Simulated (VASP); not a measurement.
Write the native input for VASP 6.6.1 that does the following.

* Task: single point
* Functional: PBE
* Potentials or basis: VASP PAW PBE potentials, release 64 (Si, Sn_d)
* Cutoff: 500 eV
* k mesh: 3 × 3 × 3
* Occupations: gaussian, width 0.2 eV
* Spin: no spin polarisation
* Dipole correction: no
* Further INCAR settings: ALGO = Normal; EDIFF = 1e-06; NBANDS = 28

The structure of Si3Sn2 lies in POSCAR:

```
Si3Sn2
1.0
    4.2465957841      0.0000000000      0.0000000000
    0.0000000000      4.2465957841      0.0000000000
    0.0000000000      0.0000000000      6.2380560048
Si Sn
3 2
Direct
    0.5000000000      0.0000000000      0.6278629188
    0.0000000000      0.5000000000      0.6278629188
    0.5000000000      0.5000000000      0.8396318534
    0.5000000000      0.0000000000      0.1874998845
    0.0000000000      0.5000000000      0.1874998845
```

The cell was generated, and may not be a known phase.

One way to write it, as run:

INCAR

```
SYSTEM = Si3Sn2
  PREC = Accurate
  ENCUT = 500
  EDIFF = 1E-6
  ISMEAR = 0
  SIGMA = 0.2
  LREAL = .FALSE.
  LASPH = .TRUE.
  NELM = 120
  ALGO = Normal
  ISIF = 2
  LWAVE = .FALSE.
  LCHARG = .FALSE.
  GGA = PE
  NBANDS = 28
  GGA_COMPAT = .FALSE.
```

KPOINTS

```
regular mesh
0
G
  3 3 3
  0 0 0
```

Potentials or basis: VASP PAW PBE potentials, release 64 (Si, Sn_d).

Command:

```console
$ cat potpaw_PBE.64/Si/POTCAR potpaw_PBE.64/Sn_d/POTCAR > POTCAR
$ mpirun -np 1 vasp_std > vasp.out
```

It gave:

```yaml
Pressure: 0.1 GPa
Largest_force: 0.011 eV/Å
Band_gap_on_the_k_mesh: zero (bands 20 and 21 overlap by 1.07 eV)
```

Caveat: the k points lie up to 0.49 Å⁻¹ apart, too coarse for converged energies and pressures of a metal; spin-orbit coupling is left out, which moves the levels of the heavy elements.

Wall time 9.1 s on 1 thread of Intel Xeon 8481C, with other jobs on the host, peak memory 0.21 GiB.
